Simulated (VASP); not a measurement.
BaSrAl4, 6 atoms in the cell. The structure is cubic, space group F-43m (No. 216). The conventional cell has a = 8.229 Å, b = 8.229 Å, c = 8.229 Å, α = 90.00°, β = 90.00°, γ = 90.00°. Within 4.5 Å of Ba (site symmetry -43m) lie 12 Al at 3.41 Å and 4 Sr at 3.56 Å. Within 4.5 Å of Sr (site symmetry -43m) lie 12 Al at 3.41 Å and 4 Ba at 3.56 Å. Within 3.8 Å of Al (site symmetry 3m) lie 6 Al at 2.91 Å and 3 Sr at 3.41 Å and 3 Ba at 3.41 Å. The cell was generated, and may not be a known phase.

- Program: VASP 6.6.1
- Task: single point
- Functional: PBE
- Potentials or basis: VASP PAW PBE potentials, release 64 (Ba_sv, Sr_sv, Al)
- Cutoff: 520 eV
- k mesh: 4 × 4 × 4
- Occupations: gaussian, width 0.1 eV
- Spin: no spin polarisation
- Dipole correction: no
- Further INCAR settings: ALGO = Normal; EDIFF = 1e-07; NBANDS = 25

Potentials or basis: VASP PAW PBE potentials, release 64 (Ba_sv, Sr_sv, Al).

The run is started by

```sh
$ cat potpaw_PBE.64/Ba_sv/POTCAR potpaw_PBE.64/Sr_sv/POTCAR potpaw_PBE.64/Al/POTCAR > POTCAR
$ mpirun -np 1 vasp_std > vasp.out
```

Hardware: 1 thread of Intel(R) Xeon(R) Platinum 8259CL CPU @ 2.50GHz (Skylake/Cascade Lake), with other jobs on the host.

Estimate the wall time of this run.

It took 46 s on 1 thread of Intel(R) Xeon(R) Platinum 8259CL CPU @ 2.50GHz (Skylake/Cascade Lake), with other jobs on the host, peak memory 0.32 GiB. Counts: scf iterations 15, k points 8.
